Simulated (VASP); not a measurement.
Here is a VASP 6.6.1 calculation.

The input INCAR:

```
SYSTEM = Si2W
ALGO = Normal
EDIFF = 1E-6
ENCUT = 500
GGA = PS
GGA_COMPAT = .FALSE.
ISIF = 2
ISMEAR = 0
LASPH = .TRUE.
LCHARG = .FALSE.
LREAL = .FALSE.
LWAVE = .FALSE.
NBANDS = 18
NELM = 120
PREC = Accurate
SIGMA = 0.1
```

Contents of KPOINTS:

```
k-points
0
G
  18 18 18
  0 0 0
```

Contents of POSCAR:

```
Si2W
1.0
   -1.6012762476      1.6012762476      3.9078248982
    1.6012762476     -1.6012762476      3.9078248982
    1.6012762476      1.6012762476     -3.9078248982
W Si
1 2
Direct
    0.0000000000      0.0000000000      0.0000000000
    0.3345282314      0.3345282314      0.0000000000
    0.6654717686      0.6654717686      0.0000000000
```

Potentials or basis: VASP PAW PBE potentials, release 64 (W_sv, Si).

The run is started by

```console
$ cat potpaw_PBE.64/W_sv/POTCAR potpaw_PBE.64/Si/POTCAR > POTCAR
$ mpirun -np 1 vasp_std > vasp.out
```

(1) Predict the pressure.

(2) Estimate the largest force.

Results:

(1) 0.3 GPa.

(2) 0.006 eV/Å.

Caveat: the PAW data sets were made with another functional, which shifts forces and pressure a little.

The PBEsol single point behind this (3 atoms in its input) needed 4.9 min of wall time on one MPI rank of Intel Xeon 8481C. The host was shared with other jobs, which can slow a run.
